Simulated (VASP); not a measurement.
# Be2Au (P6/mmm) in VASP: notebook

Runs on Be2Au. Level: PBE. Tasks: single point, relaxation of cell and atoms.

All numbers are computed with VASP 6.6.1; they aren't measurements. Logs are shortened: lines on timing, memory, paths and dates and some standing lists are left out, and cuts for length are marked.

**1. The cell of the first run**

The structure is hexagonal, space group P6/mmm (No. 191). The conventional cell has a = 3.871 Å, b = 3.871 Å, c = 2.676 Å, α = 90.00°, β = 90.00°, γ = 120.00°. Be (site symmetry -6m2) has 5 Be at 2.24 to 2.68 Å and 6 Au at 2.60 Å within 3.0 Å. Within 3.4 Å of Au (site symmetry 6/mmm) lie 12 Be at 2.60 Å and 2 Au at 2.68 Å.

**2. Single point, PBE**

INCAR reads:

```
SYSTEM = Be2Au
PREC     = Accurate       ! precision mode
ENCUT    = 600            ! plane-wave cutoff, eV
EDIFF    = 1E-6           ! SCF threshold, eV
ISMEAR   = -1             ! smearing method
SIGMA    = 0.1            ! smearing width, eV
LREAL    = .FALSE.        ! projectors in reciprocal space
LASPH    = .TRUE.         ! aspherical terms in the spheres
NELM     = 120            ! most SCF steps
ALGO     = Normal         ! electronic algorithm
ISIF     = 2              ! what is computed and relaxed
LWAVE    = .FALSE.        ! write WAVECAR
LCHARG   = .FALSE.        ! write CHGCAR
GGA      = PE             ! functional
NBANDS   = 14             ! bands
GGA_COMPAT= .FALSE.
```

KPOINTS reads:

```
regular mesh
0
G
  12 12 18
  0 0 0
```

POSCAR reads:

```
Be2Au
1.0
    3.8711955318      0.0000000000      0.0000000000
   -1.9355977659      3.3525536735      0.0000000000
    0.0000000000      0.0000000000      2.6761854840
Be Au
2 1
Direct
    0.3333333333      0.6666666667      0.5000000000
    0.6666666667      0.3333333333      0.5000000000
    0.0000000000      0.0000000000      0.0000000000
```

Potentials or basis: VASP PAW PBE potentials, release 64 (Be, Au).

Run with:

```sh
> cat potpaw_PBE.64/Be/POTCAR potpaw_PBE.64/Au/POTCAR > POTCAR
> mpirun -np 1 vasp_std > vasp.out
```

OUTCAR:

```text
SYSTEM = Be2Au
   PREC = Accurate
   ENCUT = 600
   EDIFF = 1E-6
   ISMEAR = -1
   LREAL = .FALSE.
   LASPH = .TRUE.
   NELM = 120
   ISIF = 2
   GGA = PE

 ion  position               nearest neighbor table
   1  0.333  0.667  0.500-   2 2.24   2 2.24   2 2.24   3 2.60   3 2.60   3 2.60   3 2.60   3 2.60
                             3 2.60
   2  0.667  0.333  0.500-   1 2.24   1 2.24   1 2.24   3 2.60   3 2.60   3 2.60   3 2.60   3 2.60
                             3 2.60
   3  0.000  0.000  0.000-   1 2.60   2 2.60   1 2.60   2 2.60   1 2.60   1 2.60   2 2.60   2 2.60
                             2 2.60   2 2.60   1 2.60   1 2.60

  LATTYP: Found a hexagonal cell.
 ALAT       =     3.8711955318
 C/A-ratio  =     0.6913072362

  Lattice vectors:

 A1 = (   3.8711955318,   0.0000000000,   0.0000000000)
 A2 = (  -1.9355977659,   3.3525536735,   0.0000000000)
 A3 = (   0.0000000000,   0.0000000000,   2.6761854840)

Analysis of symmetry for initial positions (statically):
=====================================================================
 Subroutine PRICEL returns:
 Original cell was already a primitive cell.

 Routine SETGRP: Setting up the symmetry group for a
 hexagonal supercell.

 Subroutine GETGRP returns: Found 24 space group operations
 (whereof 24 operations were pure point group operations)
 out of a pool of 24 trial point group operations.

The static configuration has the point symmetry D_6h.

Analysis of symmetry for dynamics (positions and initial velocities):
=====================================================================
 Subroutine PRICEL returns:
 Original cell was already a primitive cell.

 Routine SETGRP: Setting up the symmetry group for a
 hexagonal supercell.

 Subroutine GETGRP returns: Found 24 space group operations
 (whereof 24 operations were pure point group operations)
 out of a pool of 24 trial point group operations.

The dynamic configuration has the point symmetry D_6h.

 Subroutine INISYM returns: Found 24 space group operations
 (whereof 24 operations are pure point group operations),
 and found     1 'primitive' translations

----------------------------------------------------------------------------------------

                                     Primitive cell

  volume of cell :      34.7326

  direct lattice vectors                    reciprocal lattice vectors
     3.871195532  0.000000000  0.000000000     0.258318132  0.149140043  0.000000000
    -1.935597766  3.352553674  0.000000000     0.000000000  0.298280087  0.000000000
     0.000000000  0.000000000  2.676185484     0.000000000  0.000000000  0.373666177

  length of vectors
     3.871195532  3.871195532  2.676185484     0.298280087  0.298280087  0.373666177

  position of ions in fractional coordinates (direct lattice)
     0.333333333  0.666666667  0.500000000
     0.666666667  0.333333333  0.500000000
     0.000000000  0.000000000  0.000000000

  ion indices of the primitive-cell ions
   primitive index   ion index
                 1           1
                 2           2
                 3           3

----------------------------------------------------------------------------------------

 KPOINTS: regular mesh

Automatic generation of k-mesh.
 Grid dimensions read from file:
 generate k-points for:   12   12   18

 Generating k-lattice:

  Cartesian coordinates                     Fractional coordinates (reciprocal lattice)
     0.021526511  0.012428337  0.000000000     0.083333333 -0.000000000  0.000000000
     0.000000000  0.024856674  0.000000000     0.000000000  0.083333333  0.000000000
     0.000000000  0.000000000  0.020759232     0.000000000  0.000000000  0.055555556

  Length of vectors
     0.024856674  0.024856674  0.020759232

  Shift w.r.t. Gamma in fractional coordinates (k-lattice)
     0.000000000  0.000000000  0.000000000

 Subroutine IBZKPT returns following result:
 ===========================================

 Found    190 irreducible k-points:

 Following reciprocal coordinates:
            Coordinates               Weight
  0.000000  0.000000  0.000000      1.000000
  0.083333 -0.000000  0.000000      6.000000
  0.166667 -0.000000  0.000000      6.000000
  0.250000 -0.000000  0.000000      6.000000
  0.333333 -0.000000  0.000000      6.000000
  0.416667 -0.000000  0.000000      6.000000
[... 16 lines left out ...]
  0.250000 -0.000000  0.055556     12.000000
  0.333333 -0.000000  0.055556     12.000000
 [... further k-points ...]
   k-points           NKPTS =    190   k-points in BZ     NKDIM =    190   number of bands    NBANDS=     14
   number of dos      NEDOS =    301   number of ions     NIONS =      3
   total plane-waves  NPLWV =  24576
   dimension x,y,z NGX =    32 NGY =   32 NGZ =   24
   dimension x,y,z NGXF=    64 NGYF=   64 NGZF=   48
   ions per type =               2   1
   NGX,Y,Z   is equivalent  to a cutoff of  13.74, 13.74, 14.91 a.u.
   NGXF,Y,Z  is equivalent  to a cutoff of  27.48, 27.48, 29.82 a.u.
 SYSTEM =  Be2Au
   PREC   = accura    normal or accurate (medium, high low for compatibility)
   ISTART =      0    job   : 0-new  1-cont  2-samecut
   ICHARG =      2    charge: 1-file 2-atom 10-const
   ISPIN  =      1    spin polarized calculation?
   LNONCOLLINEAR =      F non collinear calculations
   LSORBIT =      F    spin-orbit coupling
   LASPH  =      T    aspherical Exc in radial PAW
   ENCUT  =  600.0 eV  44.10 Ry    6.64 a.u.   7.73  7.73  5.35*2*pi/ulx,y,z
   NELM   =    120;   NELMIN=  2; NELMDL= -5     # of ELM steps
   EDIFF  = 0.1E-05   stopping-criterion for ELM
   LREAL  =      F    real-space projection
[... 7 lines left out ...]
   TEBEG  =    0.0;   TEEND  =   0.0 temperature during run
   PSTRESS=    0.0 pullay stress
   NELECT =      15.0000    total number of electrons
   NUPDOWN=      -1.0000    fix difference up-down
   EMIN   =  10.00;   EMAX   =-10.00  energy-range for DOS
   EFERMI =   0.00;   METHOD = LEGACY
   ISMEAR =    -1;   SIGMA  =   0.10  broadening in eV -4-tet -1-fermi 0-gaus
   EFERMI_NEDOS =   21; number of points for ismear=-14 and -15
   IALGO  =     38    algorithm
   IMIX   =      4    mixing-type and parameters
     AMIX     =   0.40;   BMIX     =  1.00
     AMIX_MAG =   1.60;   BMIX_MAG =  1.00
  volume/ion in A,a.u.               =      11.58        78.13
  Fermi-wavevector in a.u.,A,eV,Ry     =   1.237446  2.338434 20.834226  1.531272
  Thomas-Fermi vector in A             =   2.372013
   LORBIT       =      0    0 simple, 1 ext, 2 COOP (PROOUT), +10 PAW based schemes
   GGA     = PE    functional components
   LHFCALC =     F    Hartree Fock is set to
   AEXX    =    0.0000 exact exchange contribution
   IVDW    =     0    specifies the selected vdW correction
   LEPSILON=     F    determine dielectric tensor
   LRPA    =     F    only Hartree local field effects (RPA)
 non-spin polarized calculation
  energy-cutoff  :      600.00
  volume of cell :       34.73
 maximum number of plane-waves:      1187
 NGX is ok and might be reduce to    32
   NGX = 15   NGY = 15   NGZ = 11

 number of electron      15.0000000 magnetization

 Free energy of the ion-electron system (eV)
  ---------------------------------------------------
  ext. energy  EPLUGINS =         0.00000000
  ---------------------------------------------------
  free energy    TOTEN  =       -10.55938402 eV

  energy without entropy =      -10.54422111  energy(sigma->0) =      -10.55180257

 E-fermi :   8.7630     XC(G=0): -11.4749

 val. band max:        8.7528717909   @ k =   0.1667   0.1667   0.2778
 cond. band min:       8.8510163177   @ k =   0.4167  -0.0000   0.2778
 fundamental gap:      0.0981445268
 Fermi energy:         8.7630407171

 k-point     1 :       0.0000    0.0000    0.0000
  band No.  band energies     occupation
      1      -2.6032      2.00000
      2       0.9159      2.00000
      3       1.8200      2.00000
      4       1.8200      2.00000
      5       4.2674      2.00000
      6       4.2674      2.00000
      7      10.2169      0.00000
      8      10.2169      0.00000
      9      11.2321      0.00000
     10      11.2321      0.00000
     11      12.3921      0.00000
     12      14.3916      0.00000
     13      16.1644      0.00000
     14      21.2018      0.00000

 k-point     2 :       0.0833   -0.0000    0.0000
  band No.  band energies     occupation
      1      -2.5187      2.00000
      2       0.9243      2.00000
      3       1.7850      2.00000
      4       1.8784      2.00000
      5       4.2481      2.00000
      6       4.2644      2.00000
      7       9.1645      0.03545
      8       9.4143      0.00297
      9      11.7341      0.00000
     10      12.1314      0.00000
     11      12.8170      0.00000
     12      14.5206      0.00000
     13      16.5591      0.00000
     14      20.9999      0.00000

 k-point     3 :       0.1667   -0.0000    0.0000
  band No.  band energies     occupation
      1      -2.2721      2.00000
      2       0.9491      2.00000
      3       1.6929      2.00000
      4       2.0496      2.00000
      5       4.1964      2.00000
      6       4.2561      2.00000
      7       7.6496      1.99997
      8       8.3509      1.96808
      9      11.9689      0.00000
     10      13.4880      0.00000
     11      13.7664      0.00000
     12      14.8942      0.00000
     13      17.6621      0.00000
     14      20.4968      0.00000

 k-point     4 :       0.2500   -0.0000    0.0000
  band No.  band energies     occupation
      1      -1.8876      2.00000
      2       0.9897      2.00000
      3       1.5775      2.00000
      4       2.3203      2.00000
      5       4.1282      2.00000
      6       4.2449      2.00000
      7       6.1735      2.00000
      8       7.3691      2.00000
      9      12.0857      0.00000
     10      14.7779      0.00000
     11      14.9724      0.00000
     12      15.4744      0.00000
     13      19.1308      0.00000
     14      19.8654      0.00000

 k-point     5 :       0.3333   -0.0000    0.0000
  band No.  band energies     occupation
      1      -1.4228      2.00000
      2       1.0452      2.00000
      3       1.4846      2.00000
      4       2.6585      2.00000
      5       4.0625      2.00000
      6       4.2337      2.00000
      7       4.8590      2.00000
      8       6.5213      2.00000
      9      12.1597      0.00000
     10      15.8552      0.00000
     11      16.2011      0.00000
[... 276 lines left out ...]
 k-point    22 :       0.1667   -0.0000    0.0556
  band No.  band energies     occupation
      1      -2.1947      2.00000
      2       1.0215      2.00000
      3       1.7205      2.00000
      4       2.0761      2.00000
      5       4.0572      2.00000
      6       4.1191      2.00000
      7       7.7908      1.99988
      8       8.4941      1.87275
      9      11.9879      0.00000
     10      13.5283      0.00000
     11      13.7363      0.00000
     12      14.4483      0.00000
     13      17.7169      0.00000
     14      20.4172      0.00000

 k-point    23 :       0.2500   -0.0000    0.0556
  band No.  band energies     occupation
      1      -1.8077      2.00000
      2       1.0598      2.00000
      3       1.6006      2.00000
      4       2.3410      2.00000
      5       3.9725      2.00000
      6       4.0930      2.00000
      7       6.3309      2.00000
      8       7.5355      1.99999
      9      12.0981      0.00000
     10      14.7153      0.00000
     11      15.0005      0.00000
     12      15.0102      0.00000
     13      19.1813      0.00000
     14      19.7989      0.00000

 k-point    24 :       0.3333   -0.0000    0.0556
  band No.  band energies     occupation
      1      -1.3379      2.00000
      2       1.1097      2.00000
      3       1.4982      2.00000
      4       2.6722      2.00000
      5       3.8711      2.00000
      6       4.0548      2.00000
      7       5.0576      2.00000
      8       6.7245      2.00000
      9      12.1675      0.00000
     10      15.6702      0.00000
     11      15.7331      0.00000
     12      16.5981      0.00000
     13      19.1540      0.00000
     14      20.1648      0.00000

 [... further k-points ...]

------------------------ aborting loop because EDIFF is reached ----------------------------------------

  FORCE on cell =-STRESS in cart. coord.  units (eV):
  Direction    XX          YY          ZZ          XY          YZ          ZX
  --------------------------------------------------------------------------------------
  -------------------------------------------------------------------------------------
  Total       -0.0051820     -0.0051820     -0.0837800      0.0000000     -0.0000000      0.0000000
  in kB       -0.2390400     -0.2390400     -3.8646841      0.0000000     -0.0000000      0.0000000
  external PRESSURE =      -1.4475880 kB  Pullay stress =       0.0000000 kB

 VOLUME and BASIS-vectors are now :
 -----------------------------------------------------------------------------
  energy-cutoff  :      600.00
  volume of cell :       34.73
      direct lattice vectors                 reciprocal lattice vectors
     3.871195532  0.000000000  0.000000000     0.258318132  0.149140043  0.000000000
    -1.935597766  3.352553674  0.000000000     0.000000000  0.298280087  0.000000000
     0.000000000  0.000000000  2.676185484     0.000000000  0.000000000  0.373666177

 POSITION                                       TOTAL-FORCE (eV/Angst)
 -----------------------------------------------------------------------------------
     -0.00000      2.23504      1.33809        -0.000000      0.000000     -0.000000
      1.93560      1.11752      1.33809        -0.000000      0.000000      0.000000
      0.00000      0.00000      0.00000         0.000000      0.000000     -0.000000
 -----------------------------------------------------------------------------------
    total drift:                                0.000000     -0.000000      0.000000

  FREE ENERGIE OF THE ION-ELECTRON SYSTEM (eV)
  ---------------------------------------------------
  free  energy   TOTEN  =       -10.5593840228 eV

  energy  without entropy=      -10.5442211117  energy(sigma->0) =      -10.55180257
```

It took 1.9 min on 1 thread of Intel Xeon 8259CL, shared host; peak memory 0.26 GiB.

What came out:

```yaml
Free_energy: -10.5594 eV
Pressure: -0.1 GPa
Band_gap_on_the_k_mesh: zero (an odd number of electrons rules out a gap without spin polarisation)
```

Caveat: spin-orbit coupling is left out, which moves the levels of the heavy elements.

**3. Relaxation of cell and atoms, PBE**

INCAR reads:

```
PREC = Accurate
ENCUT = 600
EDIFF = 1E-7
ISMEAR = 0
SIGMA = 0.1
LREAL = F
LASPH = T
NELM = 120
ALGO = Normal
ISIF = 3
LWAVE = F
LCHARG = F
GGA = PE
IBRION = 2
NSW = 100
EDIFFG = -0.01
GGA_COMPAT = F
NELMIN = 4
```

KPOINTS reads:

```
regular mesh
0
Gamma
  12 12 18
```

POSCAR reads:

```
Be2Au
1.0
    3.8588158566      0.0000000000      0.0000000000
   -1.9294079283      3.3418325604      0.0000000000
    0.0000000000      0.0000000000      2.6896641938
Be Au
2 1
Direct
    0.3333333333      0.6666666667      0.5000000000
    0.6666666667      0.3333333333      0.5000000000
    0.0000000000      0.0000000000      0.0000000000
```

Potentials or basis: VASP PAW PBE potentials, release 64 (Be, Au).

Run with:

```sh
> cat potpaw_PBE.64/Be/POTCAR potpaw_PBE.64/Au/POTCAR > POTCAR
> mpirun -np 1 vasp_std > vasp.out
```

It took 3 min on 1 thread of Intel Xeon 8259CL, shared host; peak memory 0.25 GiB.

It converged, with:

```yaml
Free_energy: -10.5533 eV
Relaxed_volume: 11.57 Å³/atom
Relaxed_cell: a = 3.872 Å, b = 3.872 Å, c = 2.674 Å, α = 90.00°, β = 90.00°, γ = 120.00°
Space_group_after_relaxing_to_0.1_Å: P6/mmm (No. 191)
Energy_gained_by_relaxing: 0.5 meV/atom
Ionic_steps: 4
Pressure_after_relaxing: -0.1 GPa
Band_gap_on_the_k_mesh: zero (an odd number of electrons rules out a gap without spin polarisation)
```

Step by step:
```
step  energy change (eV)  largest force (eV/Å)  pressure (GPa)  volume (Å³)
   1              0.0000                0.0000           -0.16        34.68
   2             -0.0014                0.0000            0.27        34.63
   3             -0.0014                0.0000            0.28        34.62
   4             -0.0015                0.0000           -0.11        34.72
```

Final structure:
```yaml
crystal:
  lattice:
    - [3.87205, 0.00000, 0.00000]
    - [-1.93603, 3.35330, 0.00000]
    - [0.00000, 0.00000, 2.67428]
  atoms:
    - { symbol: Be, position: [0.33333, 0.66667, 0.50000] }
    - { symbol: Be, position: [0.66667, 0.33333, 0.50000] }
    - { symbol: Au, position: [0.00000, 0.00000, 0.00000] }
```

Levels at points of the mesh, in eV from the Fermi level:
```tsv
k point	band 5	band 6	band 7	band 8	band 9	band 10	band 11
(0.00, 0.00, 0.00)	-4.45	-4.45	1.49	1.49	2.51	2.51	3.66
(0.50, 0.00, 0.00)	-5.31	-4.72	-4.50	-3.10	3.49	8.99	9.08
(0.00, 0.00, 0.50)	-5.67	-5.49	-1.28	1.53	1.53	3.58	9.20
(0.50, 0.00, 0.50)	-4.37	-3.55	-3.23	0.64	1.56	2.99	5.05
```

Caveat: spin-orbit coupling is left out, which moves the levels of the heavy elements.
